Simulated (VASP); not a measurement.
Input of a VASP 6.6.1 run:

INCAR

```
SYSTEM = H3C2N
  ALGO = Normal
  EDIFF = 1E-6
  EDIFFG = -0.01
  ENCUT = 520
  GGA = PE
  IBRION = 2
  ISIF = 2
  ISMEAR = 0
  ISYM = 0
  LASPH = .TRUE.
  LCHARG = .FALSE.
  LREAL = .FALSE.
  LWAVE = .FALSE.
  NELM = 100
  NSW = 100
  PREC = Accurate
  SIGMA = 0.005
```

KPOINTS

```
k-points
0
G
  1 1 1
  0 0 0
```

The input POSCAR:

```
H3C2N
1.0
   14.0282406575      0.0000000000      0.0000000000
    0.0000000000     14.5000000000      0.0000000000
    0.0000000000      0.0000000000     15.0000000000
C N H
2 1 3
Direct
    0.4210856320      0.4915328402      0.4894695980
    0.5234468079      0.4917159156      0.4898038885
    0.6079337292      0.4899331879      0.4927503699
    0.3936923962      0.4394220346      0.4415667837
    0.3920662708      0.4771227320      0.5584332163
    0.3937213766      0.5605779654      0.4671118551
```

Potentials or basis: VASP PAW PBE potentials, release 64 (C, N, H).

Run with:

```sh
$ cat potpaw_PBE.64/C/POTCAR potpaw_PBE.64/N/POTCAR potpaw_PBE.64/H/POTCAR > POTCAR
$ mpirun -np 1 vasp_gam > vasp.out
```

Estimate the gap between the frontier levels.

7.24 eV.

Forces in eV/Å, atoms in the order of the input:
```
C    0.000  0.001  0.002
C   -0.004 -0.001  0.000
N    0.005  0.000  0.000
H   -0.001 -0.001 -0.002
H    0.000  0.000  0.000
H    0.001 -0.001  0.000
```

The PBE relaxation behind this (6 atoms in its input) needed 30 min of wall time on one MPI rank of virtual AMD Turin. The host was shared with other jobs.
